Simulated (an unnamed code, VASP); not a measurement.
## Two plane-wave programs on AgBr

Contents of POSCAR:

```
AgBr
1.0
    0.0000000000      2.8927339603      2.8927339603
    2.8927339603      0.0000000000      2.8927339603
    2.8927339603      2.8927339603      0.0000000000
Ag Br
1 1
Direct
    0.0000000000      0.0000000000      0.0000000000
    0.5000000000      0.5000000000      0.5000000000
```

INCAR.step1

```
SYSTEM = AgBr
PREC = Accurate ; ENCUT = 440
EDIFF = 1E-5 ; ISMEAR = 0
SIGMA = 0.01 ; LREAL = .False.
LASPH = .True. ; NELM = 120
ALGO = Normal ; ISIF = 2
LWAVE = .True. ; LCHARG = .False.
NBANDS = 16 ; GGA = PE
GGA_COMPAT = .False.
```

INCAR.step2

```
SYSTEM = AgBr
PREC = Accurate ; ENCUT = 440
EDIFF = 1E-6 ; ISMEAR = 0
SIGMA = 0.01 ; LREAL = .False.
LASPH = .True. ; NELM = 120
ALGO = Normal ; ISIF = 2
LWAVE = .False. ; LCHARG = .False.
METAGGA = R2SCAN ; LHFCALC = .True.
AEXX = 0.25 ; LMIXTAU = .True.
PRECFOCK = Normal ; NBANDS = 16
ISTART = 1 ; GGA_COMPAT = .False.
```

The input KPOINTS:

```
regular mesh
0
Gamma
  6 6 6
  0 0 0
```

Input for the unnamed code:

```yaml
crystal:
  lattice:
    - [0.0, 2.8927339603, 2.8927339603]
    - [2.8927339603, 0.0, 2.8927339603]
    - [2.8927339603, 2.8927339603, 0.0]
  atoms:
    - { symbol: Ag, position: [0.0, 0.0, 0.0] }
    - { symbol: Br, position: [0.5, 0.5, 0.5] }
kpoints:
  mp_grid: { grid: [6, 6, 6] }
  band_path:
    path:
      - [0.0, 0.0, 0.0]
      - [0.5, 0.0, 0.5]
      - [0.625, 0.25, 0.625]
      - [0.375, 0.375, 0.75]
      - [0.5, 0.5, 0.5]
      - [0.5, 0.25, 0.75]
      - [0.0, 0.0, 0.5]
    npoints: 1
hamiltonian:
  xc: r2scan0
scf:
  occupations: { method: fixed }
  n_extra_bands: 4
output:
  forces: true
  stress: true
  eigenvalues: true
```

Alike in both runs: task single point; functional r2SCAN0; k mesh 6 × 6 × 6; no spin polarisation.

```csv
,VASP,unnamed code
version,VASP 6.6.1,unnamed code
potentials or method,"VASP PAW PBE potentials, release 64 (Ag, Br)","plane waves, PAW"
plane-wave cutoff (eV),440,500
occupations,"gaussian, width 0.01 eV",fixed
valence electrons in the cell,18,26
```

|  | VASP | unnamed code | unnamed code less VASP |
| --- | --- | --- | --- |
| gap on the k mesh at the Fermi level (eV) | 3.07 | 3.11 | +0.043 |
| pressure (GPa) | 0.0 | 0.2 | +0.18 |

VASP's potentials were made for PBE, not for r2SCAN0. VASP's potentials hold 18 valence electrons a cell and the unnamed code's 26, so a difference there can come from the potentials and not from the codes. The unnamed code's warnings: stress exchange threshold loose, stress scf threshold loose.

Run times:

- unnamed code: 17 s of wall time on 4 threads of an AMD EPYC 9R45 (Zen 5), started by `dft run input.yaml --threads 4 --pin off --max-ram 7372MiB --backend cpu --events-out ev --progress --plain --runs-dir out`.

Each time is that of a single run on a shared host, so it is rough. A run may also have computed things that aren't shown. The unnamed code was a development build. These times show the scale of the cost.
